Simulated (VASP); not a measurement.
# DyBe in VASP: a series of runs, part 2 of 2

VASP 6.6.1. Earlier steps stand in the parts before.

**3. Single point, PBE**

File INCAR:

```
SYSTEM = DyBe
  ALGO = Normal
  EDIFF = 1E-6
  ENCUT = 600
  GGA = PE
  GGA_COMPAT = .FALSE.
  ISIF = 2
  ISMEAR = 0
  LASPH = .TRUE.
  LCHARG = .FALSE.
  LMAXMIX = 6
  LREAL = .FALSE.
  LWAVE = .FALSE.
  NBANDS = 32
  NELM = 200
  PREC = Accurate
  SIGMA = 0.2
```

File KPOINTS:

```
k-points
0
G
  6 4 4
  0 0 0
```

File POSCAR:

```
DyBe
1.0
    0.0000000000      0.0000000000     -4.0286544991
    2.3842279939     -4.1296040223      0.0000000000
   -7.1526839818     -4.1296040223      0.0000000000
Dy Be
4 4
Direct
    0.7500000000      0.5000000000      0.8333333333
    0.7500000000      1.0000000000      0.3333333333
    0.2500000000      1.0000000000      0.6666666667
    0.2500000000      0.5000000000      0.1666666667
    0.0000000000      0.0000000000      1.0000000000
    0.0000000000      0.5000000000      0.5000000000
    0.5000000000      0.0000000000      1.0000000000
    0.5000000000      0.5000000000      0.5000000000
```

Potentials or basis: VASP PAW PBE potentials, release 64 (Dy_3, Be), 4f in core.

The run is started by

```
> cat potpaw_PBE.64/Dy_3/POTCAR potpaw_PBE.64/Be/POTCAR > POTCAR
> mpirun -np 1 vasp_std > vasp.out
```

OUTCAR:

```text
SYSTEM = DyBe
   EDIFF = 1E-6
   ENCUT = 600
   GGA = PE
   ISIF = 2
   ISMEAR = 0
   LASPH = .TRUE.
   LREAL = .FALSE.
   NELM = 200
   PREC = Accurate

 ion  position               nearest neighbor table
   1  0.750  0.500  0.833-   6 2.93   8 2.93   5 2.93   7 2.93   7 2.93   5 2.93   3 3.41   3 3.41
                             3 3.41   3 3.41   4 3.41   4 3.41
   2  0.750  0.000  0.333-   5 2.93   7 2.93   6 2.93   8 2.93   6 2.93   8 2.93   4 3.41   4 3.41
                             4 3.41   4 3.41   3 3.41   3 3.41
   3  0.250  0.000  0.667-   5 2.93   7 2.93   6 2.93   8 2.93   6 2.93   8 2.93   1 3.41   1 3.41
                             1 3.41   1 3.41   2 3.41   2 3.41
   4  0.250  0.500  0.167-   6 2.93   8 2.93   7 2.93   5 2.93   5 2.93   7 2.93   2 3.41   2 3.41
                             2 3.41   2 3.41   1 3.41   1 3.41
   5  0.000  0.000  0.000-   7 2.01   7 2.01   2 2.93   3 2.93   4 2.93   1 2.93   4 2.93   1 2.93

   6  0.000  0.500  0.500-   8 2.01   8 2.01   1 2.93   4 2.93   3 2.93   2 2.93   3 2.93   2 2.93

   7  0.500  0.000  0.000-   5 2.01   5 2.01   2 2.93   3 2.93   4 2.93   1 2.93   4 2.93   1 2.93

   8  0.500  0.500  0.500-   6 2.01   6 2.01   1 2.93   4 2.93   3 2.93   2 2.93   3 2.93   2 2.93

  LATTYP: Found a simple orthorhombic cell.
 ALAT       =     4.0286544991
 B/A-ratio  =     1.1836348808
 C/A-ratio  =     2.0501157512

  Lattice vectors:

 A1 = (   0.0000000000,   0.0000000000,  -4.0286544991)
 A2 = (   2.3842279939,  -4.1296040223,   0.0000000000)
 A3 = (  -7.1526839818,  -4.1296040223,   0.0000000000)

Analysis of symmetry for initial positions (statically):
=====================================================================
 Subroutine PRICEL returns following result:

  LATTYP: Found a hexagonal cell.
 ALAT       =     4.7684559878
 C/A-ratio  =     0.8448551291

  Lattice vectors:

 A1 = (  -2.3842279939,   4.1296040223,   0.0000000000)
 A2 = (   4.7684559879,   0.0000000000,   0.0000000000)
 A3 = (   0.0000000000,   0.0000000000,  -4.0286544991)

   2 primitive cells build up your supercell.

[... 159 lines left out ...]
  volume/ion in A,a.u.               =      19.83       133.84
  Fermi-wavevector in a.u.,A,eV,Ry     =   1.067580  2.017433 15.506920  1.139726
  Thomas-Fermi vector in A             =   2.203201
   LORBIT       =      0    0 simple, 1 ext, 2 COOP (PROOUT), +10 PAW based schemes
   GGA     = PE    functional components
   LHFCALC =     F    Hartree Fock is set to
   AEXX    =    0.0000 exact exchange contribution
   IVDW    =     0    specifies the selected vdW correction
   LEPSILON=     F    determine dielectric tensor
   LRPA    =     F    only Hartree local field effects (RPA)
 non-spin polarized calculation
 Gauss-broadening in eV      SIGMA  =   0.20
  energy-cutoff  :      600.00
  volume of cell :      158.66
 maximum number of plane-waves:      5334
   NGX = 17   NGY = 19   NGZ = 33

 number of electron      43.9999999 magnetization

 Free energy of the ion-electron system (eV)
  ---------------------------------------------------
  ext. energy  EPLUGINS =         0.00000000
  ---------------------------------------------------
  free energy    TOTEN  =       -32.72613787 eV

  energy without entropy =      -32.59187524  energy(sigma->0) =      -32.65900656

 E-fermi :   3.4884     XC(G=0): -10.0363

 val. band max:        3.4725317606   @ k =   0.5000   0.0000   0.0000
 cond. band min:       3.4929899625   @ k =   0.3333   0.2500   0.2500
 fundamental gap:      0.0204582020
 Fermi energy:         3.4884233459

 k-point     1 :       0.0000    0.0000    0.0000
  band No.  band energies     occupation
      1     -19.8196      2.00000
      2     -19.7969      2.00000
      3     -19.7500      2.00000
      4     -19.7500      2.00000
      5     -19.7213      2.00000
      6     -19.6597      2.00000
[... 829 lines left out ...]
     31       5.7880      0.00000
     32       5.7880      0.00000

 [... further k-points ...]
[... 5 lines left out ...]
  --------------------------------------------------------------------------------------
  -------------------------------------------------------------------------------------
  Total        0.3655038      0.3485466      0.2883400      0.0146853      0.0000000      0.0000000
  in kB        3.6908487      3.5196158      2.9116504      0.1482920      0.0000000      0.0000000
  external PRESSURE =       3.3740383 kB  Pullay stress =       0.0000000 kB

 VOLUME and BASIS-vectors are now :
 -----------------------------------------------------------------------------
  energy-cutoff  :      600.00
  volume of cell :      158.66
      direct lattice vectors                 reciprocal lattice vectors
     0.000000000  0.000000000 -4.028654499     0.000000000  0.000000000 -0.248221832
     2.384227994 -4.129604022  0.000000000     0.104855744 -0.181615476  0.000000000
    -7.152683982 -4.129604022  0.000000000    -0.104855744 -0.060538492  0.000000000

 POSITION                                       TOTAL-FORCE (eV/Angst)
 -----------------------------------------------------------------------------------
     -4.76846     -5.50614     -3.02149         0.003827      0.002209     -0.000000
     -2.38423     -1.37653     -3.02149         0.003827      0.002209      0.000000
     -4.76846     -2.75307     -1.00716        -0.003827     -0.002209      0.000000
     -0.00000     -2.75307     -1.00716        -0.003827     -0.002209     -0.000000
      0.00000      0.00000      0.00000        -0.000000     -0.000000     -0.000000
     -2.38423     -4.12960      0.00000        -0.000000     -0.000000     -0.000000
      0.00000      0.00000     -2.01433        -0.000000     -0.000000     -0.000000
     -2.38423     -4.12960     -2.01433        -0.000000     -0.000000     -0.000000
 -----------------------------------------------------------------------------------
    total drift:                               -0.000000     -0.000000     -0.000000

  FREE ENERGIE OF THE ION-ELECTRON SYSTEM (eV)
  ---------------------------------------------------
  free  energy   TOTEN  =       -32.7261378738 eV

  energy  without entropy=      -32.5918752409  energy(sigma->0) =      -32.65900656
```

It took 1.8 min on 1 thread of Intel Xeon 6975P-C (Granite Rapids), shared host; peak memory 0.39 GiB.

What came out:

| Item | Value |
| --- | --- |
| Free energy | -32.7261 eV |
| Pressure | 0.3 GPa |
| Largest force | 0.004 eV/Å |
| Band gap on the k mesh | zero (bands 22 and 23 overlap by 1.56 eV) |

Forces in eV/Å, atoms in the order of the input:
```
Dy   0.004  0.002  0.000
Dy   0.004  0.002  0.000
Dy  -0.004 -0.002  0.000
Dy  -0.004 -0.002  0.000
Be   0.000  0.000  0.000
Be   0.000  0.000  0.000
Be   0.000  0.000  0.000
Be   0.000  0.000  0.000
```

Caveat: spin-orbit coupling is left out, which moves the levels of the heavy elements; the 4f electrons are frozen in the core, so they carry no moment and show no levels.

**4. Single point, PBE (17.10 Å³/atom)**

This run uses another cell than the first one, of 17.10 Å³/atom.

File INCAR:

```
PREC = Accurate
ENCUT = 600
EDIFF = 1E-6
ISMEAR = 0
SIGMA = 0.1
LREAL = False
LASPH = True
NELM = 200
ALGO = Normal
ISIF = 2
LWAVE = False
LCHARG = True
GGA = PE
LELF = True
LVHAR = True
NBANDS = 19
GGA_COMPAT = False
LMAXMIX = 6
```

File KPOINTS:

```
regular mesh
0
Gamma
  10 10 10
```

File POSCAR:

```
DyBe
1.0
    2.2581571485     -3.9149075952      0.0000000000
    2.2581571485      3.9149075952      0.0000000000
    0.0000000000      0.0000000000      3.8687296460
Dy Be
2 2
Direct
    0.1666058475      0.8333941525      0.7500000000
    0.8333941525      0.1666058475      0.2500000000
    0.4997959609      0.5002040391      0.7500000000
    0.5002040391      0.4997959609      0.2500000000
```

The run is started by

```
> cat potpaw_PBE.64/Dy_3/POTCAR potpaw_PBE.64/Be/POTCAR > POTCAR
> mpirun -np 1 vasp_std > vasp.out
```

It took 86 s on 1 thread of Intel Xeon 6975P-C (Granite Rapids), shared host; peak memory 0.4 GiB.

Results (log left out):

```yaml
Free_energy: -16.2716 eV
Pressure: 10.4 GPa
Band_gap_on_the_k_mesh: zero (bands 11 and 12 overlap by 2.01 eV)
```

Levels at points of the mesh, in eV from the Fermi level:
| k point | band 8 | band 9 | band 10 | band 11 | band 12 | band 13 | band 14 | band 15 |
| --- | --- | --- | --- | --- | --- | --- | --- | --- |
| (0.00, 0.00, 0.00) | -1.93 | -1.93 | -1.71 | -0.17 | 1.68 | 1.84 | 1.84 | 2.12 |
| (0.50, 0.00, 0.00) | -3.56 | -1.43 | -1.32 | -0.46 | 1.21 | 1.59 | 2.30 | 3.08 |
| (0.50, 0.50, 0.00) | -3.57 | -1.43 | -1.32 | -0.46 | 1.21 | 1.59 | 2.30 | 3.08 |
| (0.00, 0.00, 0.50) | -4.35 | -1.39 | -1.39 | -1.39 | -1.39 | 4.12 | 4.12 | 4.60 |
| (0.50, 0.00, 0.50) | -3.90 | -0.66 | -0.66 | 0.29 | 0.29 | 1.84 | 1.84 | 2.27 |
| (0.50, 0.50, 0.50) | -3.90 | -0.66 | -0.66 | 0.29 | 0.29 | 1.84 | 1.84 | 2.27 |

Caveat: the cell stands under pressure; spin-orbit coupling is left out, which moves the levels of the heavy elements; the 4f electrons are frozen in the core, so they carry no moment and show no levels.

**5. Overview**

| cell | k mesh | smearing | gap on the mesh (eV) | pressure (GPa) |
| --- | --- | --- | --- | --- |
| a = 4.768, b = 4.768, c = 4.029 Å, angles 90.0, 90.0, 120.0°, 4 atoms, atomic positions A | 12 × 12 × 10 | gaussian 0.1 eV | none | 0.2 |
| a = 4.029, b = 4.768, c = 8.259 Å, 8 atoms, atomic positions B | 6 × 4 × 4 | gaussian 0.2 eV | none | 0.3 |
| a = 4.519, b = 4.519, c = 3.869 Å, angles 90.0, 90.0, 120.0°, 4 atoms, atomic positions C | 10 × 10 × 10 | gaussian 0.1 eV | none | 10.4 |

Alike in all rows: task single point; level PBE; potentials or basis VASP PAW PBE potentials, release 64 (Dy_3, Be), 4f in core; no spin polarisation; cutoff (eV) 600.

Caveats: spin-orbit coupling is left out, which moves the levels of the heavy elements; the 4f electrons are frozen in the core, so they carry no moment and show no levels; the cell stands under pressure (at least some runs).

Absolute energies hang on the potentials; compare differences alone.

The gap in the log of VASP goes by the Fermi energy; the results here count the filled bands.